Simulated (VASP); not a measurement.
Input of a VASP 6.6.1 run:

File INCAR:

```
SYSTEM = Na
ALGO = Fast
EDIFF = 1E-6
ENCUT = 520
ISIF = 2
ISMEAR = 0
LASPH = .True.
LCHARG = .True.
LELF = .True.
LREAL = .False.
LVHAR = .True.
LWAVE = .False.
NBANDS = 14
NELM = 80
PREC = Accurate
SIGMA = 0.15
```

Contents of KPOINTS:

```
k-points
0
Gamma
  15 15 8
  0 0 0
```

The input POSCAR:

```
Na
1.0
    3.6691389303      0.0000000000      0.0000000000
   -1.8345694652      3.1775675237      0.0000000000
    0.0000000000      0.0000000000      5.8981745703
Na
2
Direct
    0.2689032601      0.6666666667      0.2500000000
    0.7310967399      0.3333333333      0.7500000000
```

Potentials or basis: VASP PAW LDA potentials, release 64 (Na_pv).

Run with:

```console
$ cat potpaw_LDA.64/Na_pv/POTCAR > POTCAR
$ mpirun -np 1 vasp_std > vasp.out
```

What does it give for the largest force?

0.068 eV/Å.

What does it give for the pressure?

-0.3 GPa.

Forces on the atoms (eV/Å):
```
Na   0.062  0.027  0.000
Na  -0.062 -0.027  0.000
```

Caveat: the cell differs from its parent crystal (atoms displaced along a vibrational mode, the cell strained).

Run time: the LDA single point behind this (2 atoms in its input) took 2.5 min of wall time on one MPI rank of Intel Xeon 6975P-C (Granite Rapids). The host was shared with other jobs, which can slow a run.
